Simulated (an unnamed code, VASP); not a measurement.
**Two plane-wave programs on In4Sb**

```
In Sb
1.0
     5.06544    0.00000    0.00000
     0.00000    5.06544    0.00000
     0.00000    0.00000    5.06544
In Sb
4 1
Cartesian
  0.0000 2.5327 2.5327
  2.5327 0.0000 2.5327
  2.5327 2.5327 0.0000
  2.5327 2.5327 2.5327
  0.0000 0.0000 0.0000
```

Alike in both runs: task relaxation of cell and atoms; functional PBE; k mesh 4 × 4 × 4; occupations gaussian, width 0.1 eV; no spin polarisation.

|  | VASP | unnamed code |
| --- | --- | --- |
| version | VASP 6.6.1 | unnamed code |
| potentials or method | VASP PAW PBE potentials, release 64 (In_d, Sb), cutoff 600 eV | scalar-relativistic, plane waves, PAW |
| valence electrons in the cell | 57 | 67 |

```csv
,VASP,unnamed code,unnamed code less VASP
"gap on the k mesh at the Fermi level, each at its own relaxed structure (eV)",none,none,-
relaxed volume (Å³/atom),34.15,34.13,-0.011
relaxed length of the cell vector where the two differ most in proportion (Å),5.548,5.547,-0.0006
```

A gap of «none» marks a metal or a gap that the smearing closes. VASP's potentials hold 57 valence electrons a cell and the unnamed code's 67, so a difference there can come from the potentials and not from the codes.

Spin-orbit coupling is off throughout. Noted on VASP's run: the volume moved by over 15 %.

How long it took:

- unnamed code: 6.8 s of wall time on 1 thread of an AMD EPYC 9R45 (Zen 5), started by `dft run input.yaml --threads 1 --pin off --max-ram 2560MiB --backend cpu --events-out ev --progress --plain --runs-dir out`.

Each run was timed once on a host shared with other jobs, which can slow it. The unnamed code's time covers its whole relaxation, of 5 steps. The unnamed code was a development build. These times show the scale of the cost.
